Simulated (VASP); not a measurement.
Here is a VASP 6.6.1 calculation.

Contents of POSCAR:

```
Cu
1.0
    0.0000000000      1.8022190918      1.8022190918
    1.8022190918      0.0000000000      1.8022190918
    1.8022190918      1.8022190918      0.0000000000
Cu
1
Direct
    0.0000000000      0.0000000000      0.0000000000
```

Contents of INCAR.step1:

```
ALGO = Normal ; EDIFF = 1E-5
ENCUT = 660 ; GGA = PE
GGA_COMPAT = False ; ISMEAR = -1
LASPH = True ; LCHARG = False
LREAL = False ; LWAVE = True
NBANDS = 12 ; NELM = 120
PREC = Accurate ; SIGMA = 0.05
```

INCAR.step2

```
ALGO = Normal ; EDIFF = 1E-6
ENCUT = 660 ; GGA_COMPAT = False
ISIF = 2 ; ISMEAR = -1
ISTART = 1 ; LASPH = True
LCHARG = True ; LELF = True
LMIXTAU = True ; LREAL = False
LVHAR = True ; LWAVE = False
METAGGA = R2SCAN ; NBANDS = 12
NELM = 120 ; PREC = Accurate
SIGMA = 0.05
```

KPOINTS

```
k-points
0
Gamma
  8 8 8
```

Potentials or basis: VASP PAW PBE potentials, release 64 (Cu).

Launch:

```sh
$ cat potpaw_PBE.64/Cu/POTCAR > POTCAR
$ cp INCAR.step1 INCAR
$ mpirun -np 1 vasp_std > vasp.out
$ cp INCAR.step2 INCAR
$ mpirun -np 1 vasp_std > vasp.out
```

Task: Estimate the band gap on the k mesh.

Result: Zero (an odd number of electrons rules out a gap without spin polarisation).

Task: What does it give for the pressure?

Result: -2.3 GPa.

Caveat: the k points lie up to 0.38 Å⁻¹ apart, too coarse for converged energies and pressures of a metal; the PAW data sets were made with another functional, which shifts forces and pressure a little.

Timing: the r2SCAN single point behind this took 19 s of wall time on one MPI rank of Intel Xeon 8481C. The host was shared with other jobs, which can slow a run.
